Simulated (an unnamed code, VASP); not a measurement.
Two plane-wave programs on Be2CdTe3

```
Be Cd Te
1.0
     4.17247    0.00000    0.00000
     0.00000   -8.34493    0.00000
    -2.08623    2.08623   -9.21516
Be Cd Te
4 2 6
Direct
  0.32479 0.66239 0.64957
  0.32479 0.16239 0.64957
  0.67521 0.83761 0.35043
  0.67521 0.33761 0.35043
  0.00000 0.50000 0.00000
  0.00000 0.00000 0.00000
  0.10256 0.80128 0.20512
  0.10256 0.30128 0.20512
  0.39744 0.94872 0.79488
  0.39744 0.44872 0.79488
  0.75000 0.62500 0.50000
  0.75000 0.12500 0.50000
```

Alike in both runs: task single point; functional PBE; k mesh 4 × 2 × 4; occupations gaussian, width 0.1 eV; no spin polarisation.

```csv
,VASP,unnamed code
version,VASP 6.6.1,unnamed code
potentials or method,"VASP PAW PBE potentials, release 64 (Be, Cd, Te)","scalar-relativistic, plane waves, PAW"
plane-wave cutoff (eV),600,420
valence electrons in the cell,68,144
```

```csv
,VASP,unnamed code,unnamed code less VASP
gap on the k mesh at the Fermi level (eV),1.80,1.81,+0.006
least direct gap on the mesh (eV),1.80,1.81,+0.006
pressure (GPa),0.2,0.1,-0.11
"traceless stress, the component that is largest in VASP (GPa)",-0.31,-0.31,0.000
rms of the force components (eV/Å),0.011,0.008,-0.0031
```

Atom by atom the forces differ by 0.003 eV/Å (rms over components). VASP's potentials hold 68 valence electrons a cell and the unnamed code's 144, so a difference there can come from the potentials and not from the codes.

Spin-orbit coupling is off throughout.

How long it took:

|  | VASP | unnamed code |
| --- | --- | --- |
| wall time | not given | 31 s |
| run on | 1 core | 1 thread |
| processor | virtual AMD Turin | Arm Neoverse V2 |
| launch command | `mpirun -np 1 vasp_std > vasp.out` | `dft run input.yaml --threads 1 --pin off --max-ram 2560MiB --backend cpu --events-out ev --progress --plain --runs-dir out` |

Each time is that of a single run on a host shared with other jobs, which can slow it. A run may also have computed things that aren't shown. The unnamed code was a development build.
